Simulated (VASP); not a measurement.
# Sb (P6_3/mmc) in VASP: single point with PBE

Aim: the single point of Sb with PBE.

All numbers are computed with VASP 6.6.1; they aren't measurements. Logs are shortened: lines on timing, memory, paths and dates and some standing lists are left out, and cuts for length are marked.

## (1) The cell of the first run

It takes space group P6_3/mmc (No. 194, hexagonal). Conventional cell: a = 4.322 Å, b = 4.322 Å, c = 22.382 Å, α = 90.00°, β = 90.00°, γ = 120.00°. Sb (site symmetry 3m) has 6 Sb at 3.09 to 3.10 Å within 4.1 Å. Sb (site symmetry -6m2) has 18 Sb at 3.16 to 4.51 Å within 4.6 Å. Within 4.1 Å of Sb (site symmetry 3m) lie 7 Sb at 3.09 to 3.86 Å. Within 4.1 Å of Sb (site symmetry -3m) lie 6 Sb at 3.10 Å.

The cell was generated, and may not be a known phase.

## (2) Single point, PBE

File INCAR:

```
PREC = Accurate
ENCUT = 520
EDIFF = 1E-6
ISMEAR = 0
SIGMA = 0.1
LREAL = False
LASPH = True
NELM = 80
ALGO = Fast
ISIF = 2
LWAVE = False
LCHARG = False
GGA = PE
NBANDS = 42
```

File KPOINTS:

```
Automatic mesh
0
Gamma
  12 12 2
```

File POSCAR:

```
Sb
1.0
    4.3218760532      0.0000000000      0.0000000000
   -2.1609380266      3.7428544541      0.0000000000
    0.0000000000      0.0000000000     22.3823917914
Sb
12
Direct
    0.6666666667      0.3333333333      0.9177838398
    0.3333333333      0.6666666667      0.4177838398
    0.3333333333      0.6666666667      0.0822161602
    0.6666666667      0.3333333333      0.5822161602
    0.0000000000      0.0000000000      0.2500000000
    0.0000000000      0.0000000000      0.7500000000
    0.6666666667      0.3333333333      0.3362676625
    0.3333333333      0.6666666667      0.8362676625
    0.3333333333      0.6666666667      0.6637323375
    0.6666666667      0.3333333333      0.1637323375
    0.0000000000      0.0000000000      0.0000000000
    0.0000000000      0.0000000000      0.5000000000
```

Potentials or basis: VASP PAW PBE potentials, release 64 (Sb).

The run is started by

```console
$ cat potpaw_PBE.64/Sb/POTCAR > POTCAR
$ mpirun -np 1 vasp_std > vasp.out
```

OUTCAR:

```text
PREC = Accurate
   ENCUT = 520
   EDIFF = 1E-6
   ISMEAR = 0
   LREAL = False
   LASPH = True
   NELM = 80
   ISIF = 2
   GGA = PE

 ion  position               nearest neighbor table
   1  0.667  0.333  0.918-   8 3.09   8 3.09   8 3.09  11 3.10  11 3.10  11 3.10
   2  0.333  0.667  0.418-   7 3.09   7 3.09   7 3.09  12 3.10  12 3.10  12 3.10
   3  0.333  0.667  0.082-  10 3.09  10 3.09  10 3.09  11 3.10  11 3.10  11 3.10
   4  0.667  0.333  0.582-   9 3.09   9 3.09   9 3.09  12 3.10  12 3.10  12 3.10
   5  0.000  0.000  0.250-   7 3.16  10 3.16   7 3.16  10 3.16   7 3.16  10 3.16
   6  0.000  0.000  0.750-   8 3.16   9 3.16   8 3.16   9 3.16   8 3.16   9 3.16
   7  0.667  0.333  0.336-   2 3.09   2 3.09   2 3.09   5 3.16   5 3.16   5 3.16
   8  0.333  0.667  0.836-   1 3.09   1 3.09   1 3.09   6 3.16   6 3.16   6 3.16
   9  0.333  0.667  0.664-   4 3.09   4 3.09   4 3.09   6 3.16   6 3.16   6 3.16
  10  0.667  0.333  0.164-   3 3.09   3 3.09   3 3.09   5 3.16   5 3.16   5 3.16
  11  0.000  0.000  0.000-   1 3.10   3 3.10   1 3.10   3 3.10   1 3.10   3 3.10
  12  0.000  0.000  0.500-   2 3.10   4 3.10   4 3.10   2 3.10   4 3.10   2 3.10

  LATTYP: Found a hexagonal cell.
 ALAT       =     4.3218760532
 C/A-ratio  =     5.1788601792

  Lattice vectors:

 A1 = (   4.3218760532,   0.0000000000,   0.0000000000)
 A2 = (  -2.1609380266,   3.7428544541,   0.0000000000)
 A3 = (   0.0000000000,   0.0000000000,  22.3823917914)

Analysis of symmetry for initial positions (statically):
=====================================================================
 Subroutine PRICEL returns:
 Original cell was already a primitive cell.

 Routine SETGRP: Setting up the symmetry group for a
 hexagonal supercell.

 Subroutine GETGRP returns: Found 24 space group operations
 (whereof 12 operations were pure point group operations)
 out of a pool of 24 trial point group operations.

The static configuration has the point symmetry D_3d.
 The point group associated with its full space group is D_6h.

Analysis of symmetry for dynamics (positions and initial velocities):
=====================================================================
 Subroutine PRICEL returns:
 Original cell was already a primitive cell.

 Routine SETGRP: Setting up the symmetry group for a
 hexagonal supercell.

 Subroutine GETGRP returns: Found 24 space group operations
 (whereof 12 operations were pure point group operations)
 out of a pool of 24 trial point group operations.

The dynamic configuration has the point symmetry D_3d.
 The point group associated with its full space group is D_6h.

 Subroutine INISYM returns: Found 24 space group operations
 (whereof 12 operations are pure point group operations),
 and found     1 'primitive' translations

----------------------------------------------------------------------------------------

                                     Primitive cell

  volume of cell :     362.0610

  direct lattice vectors                    reciprocal lattice vectors
     4.321876053  0.000000000  0.000000000     0.231380999  0.133587882  0.000000000
    -2.160938027  3.742854454  0.000000000     0.000000000  0.267175764  0.000000000
     0.000000000  0.000000000 22.382391791     0.000000000  0.000000000  0.044677978

  length of vectors
     4.321876053  4.321876053 22.382391791     0.267175764  0.267175764  0.044677978

  position of ions in fractional coordinates (direct lattice)
     0.666666667  0.333333333  0.917783840
     0.333333333  0.666666667  0.417783840
     0.333333333  0.666666667  0.082216160
     0.666666667  0.333333333  0.582216160
     0.000000000  0.000000000  0.250000000
     0.000000000  0.000000000  0.750000000
     0.666666667  0.333333333  0.336267662
     0.333333333  0.666666667  0.836267662
     0.333333333  0.666666667  0.663732338
     0.666666667  0.333333333  0.163732338
     0.000000000  0.000000000  0.000000000
     0.000000000  0.000000000  0.500000000

  ion indices of the primitive-cell ions
   primitive index   ion index
                 1           1
                 2           2
                 3           3
                 4           4
                 5           5
                 6           6
                 7           7
                 8           8
                 9           9
                10          10
                11          11
                12          12

----------------------------------------------------------------------------------------

 KPOINTS: Automatic mesh

Automatic generation of k-mesh.
 Grid dimensions read from file:
 generate k-points for:   12   12    2

 Generating k-lattice:

  Cartesian coordinates                     Fractional coordinates (reciprocal lattice)
     0.019281750  0.011132324  0.000000000     0.083333333  0.000000000  0.000000000
     0.000000000  0.022264647  0.000000000     0.000000000  0.083333333  0.000000000
     0.000000000  0.000000000  0.022338989     0.000000000  0.000000000  0.500000000

  Length of vectors
     0.022264647  0.022264647  0.022338989

  Shift w.r.t. Gamma in fractional coordinates (k-lattice)
     0.000000000  0.000000000  0.000000000

 Subroutine IBZKPT returns following result:
 ===========================================

 Found     38 irreducible k-points:

 Following reciprocal coordinates:
            Coordinates               Weight
  0.000000  0.000000  0.000000      1.000000
  0.083333  0.000000  0.000000      6.000000
  0.166667  0.000000  0.000000      6.000000
  0.250000  0.000000  0.000000      6.000000
  0.333333  0.000000  0.000000      6.000000
  0.416667  0.000000  0.000000      6.000000
[... 16 lines left out ...]
  0.250000  0.000000  0.500000      6.000000
  0.333333  0.000000  0.500000      6.000000
 [... further k-points ...]
   k-points           NKPTS =     38   k-points in BZ     NKDIM =     38   number of bands    NBANDS=     42
   number of dos      NEDOS =    301   number of ions     NIONS =     12
   total plane-waves  NPLWV = 172032
   dimension x,y,z NGX =    32 NGY =   32 NGZ =  168
   dimension x,y,z NGXF=    64 NGYF=   64 NGZF=  336
   ions per type =              12
   NGX,Y,Z   is equivalent  to a cutoff of  12.31, 12.31, 12.48 a.u.
   NGXF,Y,Z  is equivalent  to a cutoff of  24.62, 24.62, 24.96 a.u.
 SYSTEM =  unknown system
   PREC   = accura    normal or accurate (medium, high low for compatibility)
   ISTART =      0    job   : 0-new  1-cont  2-samecut
   ICHARG =      2    charge: 1-file 2-atom 10-const
   ISPIN  =      1    spin polarized calculation?
   LNONCOLLINEAR =      F non collinear calculations
   LSORBIT =      F    spin-orbit coupling
   LASPH  =      T    aspherical Exc in radial PAW
   ENCUT  =  520.0 eV  38.22 Ry    6.18 a.u.   8.04  8.04 41.62*2*pi/ulx,y,z
   NELM   =     80;   NELMIN=  2; NELMDL= -5     # of ELM steps
   EDIFF  = 0.1E-05   stopping-criterion for ELM
   LREAL  =      F    real-space projection
   EDIFFG = 0.1E-04   stopping-criterion for IOM
   NSW    =      0    number of steps for IOM
   IBRION =     -1    ionic relax: 0-MD 1-quasi-New 2-CG
   NFREE  =      0    steps in history (QN), initial steepest desc. (CG)
   ISIF   =      2    stress and relaxation
   ISYM   =      2    0-nonsym 1-usesym 2-fastsym
   POTIM  = 0.5000    time-step for ionic-motion
   TEBEG  =    0.0;   TEEND  =   0.0 temperature during run
   PSTRESS=    0.0 pullay stress
   NELECT =      60.0000    total number of electrons
   NUPDOWN=      -1.0000    fix difference up-down
   EMIN   =  10.00;   EMAX   =-10.00  energy-range for DOS
   EFERMI =   0.00;   METHOD = LEGACY
   ISMEAR =     0;   SIGMA  =   0.10  broadening in eV -4-tet -1-fermi 0-gaus
   EFERMI_NEDOS =   21; number of points for ismear=-14 and -15
   IALGO  =     68    algorithm
   IMIX   =      4    mixing-type and parameters
     AMIX     =   0.40;   BMIX     =  1.00
     AMIX_MAG =   1.60;   BMIX_MAG =  1.00
  volume/ion in A,a.u.               =      30.17       203.61
  Fermi-wavevector in a.u.,A,eV,Ry     =   0.899217  1.699274 11.001559  0.808592
  Thomas-Fermi vector in A             =   2.022024
   LORBIT       =      0    0 simple, 1 ext, 2 COOP (PROOUT), +10 PAW based schemes
   GGA     = PE    functional components
   LHFCALC =     F    Hartree Fock is set to
   AEXX    =    0.0000 exact exchange contribution
   IVDW    =     0    specifies the selected vdW correction
   LEPSILON=     F    determine dielectric tensor
   LRPA    =     F    only Hartree local field effects (RPA)
 non-spin polarized calculation
 RMM-DIIS sequential band-by-band and
 Gauss-broadening in eV      SIGMA  =   0.10
  energy-cutoff  :      520.00
  volume of cell :      362.06
 maximum number of plane-waves:      9782
   NGX = 17   NGY = 17   NGZ = 83

 number of electron      60.0000002 magnetization

 Free energy of the ion-electron system (eV)
  ---------------------------------------------------
  ext. energy  EPLUGINS =         0.00000000
  ---------------------------------------------------
  free energy    TOTEN  =       -48.80649839 eV

  energy without entropy =      -48.78074908  energy(sigma->0) =      -48.79362374

 E-fermi :   6.9800     XC(G=0):  -9.5726

 val. band max:        6.9687166148   @ k =   0.3333   0.2500   0.0000
 cond. band min:       6.9822648747   @ k =   0.3333   0.3333   0.0000
 fundamental gap:      0.0135482598
 Fermi energy:         6.9800367037

 k-point     1 :       0.0000    0.0000    0.0000
  band No.  band energies     occupation
      1      -5.3257      2.00000
      2      -5.0986      2.00000
      3      -4.9770      2.00000
      4      -4.2372      2.00000
      5      -4.1448      2.00000
      6      -2.8344      2.00000
[... 34 lines left out ...]
     41       8.9120      0.00000
     42       9.4161      0.00000
[... 994 lines left out ...]
      2      -4.1948      2.00000
      3      -3.6838      2.00000
      4      -3.6838      2.00000
      5      -2.7616      2.00000
      6      -2.7616      2.00000
[... 34 lines left out ...]
     41      10.0472      0.00000
     42      10.0474      0.00000

 [... further k-points ...]
[... 5 lines left out ...]
  --------------------------------------------------------------------------------------
  -------------------------------------------------------------------------------------
  Total       -0.0172020     -0.0172020     -0.0703995      0.0000000      0.0000000      0.0000000
  in kB       -0.0761214     -0.0761214     -0.3115291      0.0000000      0.0000000      0.0000000
  external PRESSURE =      -0.1545906 kB  Pullay stress =       0.0000000 kB

 VOLUME and BASIS-vectors are now :
 -----------------------------------------------------------------------------
  energy-cutoff  :      520.00
  volume of cell :      362.06
      direct lattice vectors                 reciprocal lattice vectors
     4.321876053  0.000000000  0.000000000     0.231380999  0.133587882  0.000000000
    -2.160938027  3.742854454  0.000000000     0.000000000  0.267175764  0.000000000
     0.000000000  0.000000000 22.382391791     0.000000000  0.000000000  0.044677978

 POSITION                                       TOTAL-FORCE (eV/Angst)
 -----------------------------------------------------------------------------------
      2.16094      1.24762     20.54220        -0.000000      0.000000     -0.001893
     -0.00000      2.49524      9.35100         0.000000     -0.000000     -0.001893
     -0.00000      2.49524      1.84019         0.000000     -0.000000      0.001893
      2.16094      1.24762     13.03139        -0.000000     -0.000000      0.001893
      0.00000      0.00000      5.59560         0.000000     -0.000000     -0.000000
      0.00000      0.00000     16.78679        -0.000000     -0.000000     -0.000000
      2.16094      1.24762      7.52647        -0.000000      0.000000     -0.008892
     -0.00000      2.49524     18.71767         0.000000     -0.000000     -0.008892
     -0.00000      2.49524     14.85592         0.000000      0.000000      0.008892
      2.16094      1.24762      3.66472        -0.000000     -0.000000      0.008892
      0.00000      0.00000      0.00000        -0.000000     -0.000000      0.000000
      0.00000      0.00000     11.19120        -0.000000     -0.000000      0.000000
 -----------------------------------------------------------------------------------
    total drift:                                0.000000     -0.000000     -0.000000

  FREE ENERGIE OF THE ION-ELECTRON SYSTEM (eV)
  ---------------------------------------------------
  free  energy   TOTEN  =       -48.8064983872 eV

  energy  without entropy=      -48.7807490837  energy(sigma->0) =      -48.79362374
```

It took 15 min on 1 thread of Oxide Virtual Turin-like, shared host; peak memory 0.62 GiB.

Results:

```
Free energy            : -48.8065 eV
Pressure               : 0.0 GPa
Largest force          : 0.009 eV/Å
Band gap on the k mesh : zero (bands 30 and 31 overlap by 0.61 eV)
```

Forces in eV/Å, atoms in the order of the input:
```
Sb   0.000  0.000 -0.002
Sb   0.000  0.000 -0.002
Sb   0.000  0.000  0.002
Sb   0.000  0.000  0.002
Sb   0.000  0.000  0.000
Sb   0.000  0.000  0.000
Sb   0.000  0.000 -0.009
Sb   0.000  0.000 -0.009
Sb   0.000  0.000  0.009
Sb   0.000  0.000  0.009
Sb   0.000  0.000  0.000
Sb   0.000  0.000  0.000
```

Caveat: spin-orbit coupling is left out, which moves the levels of the heavy elements.
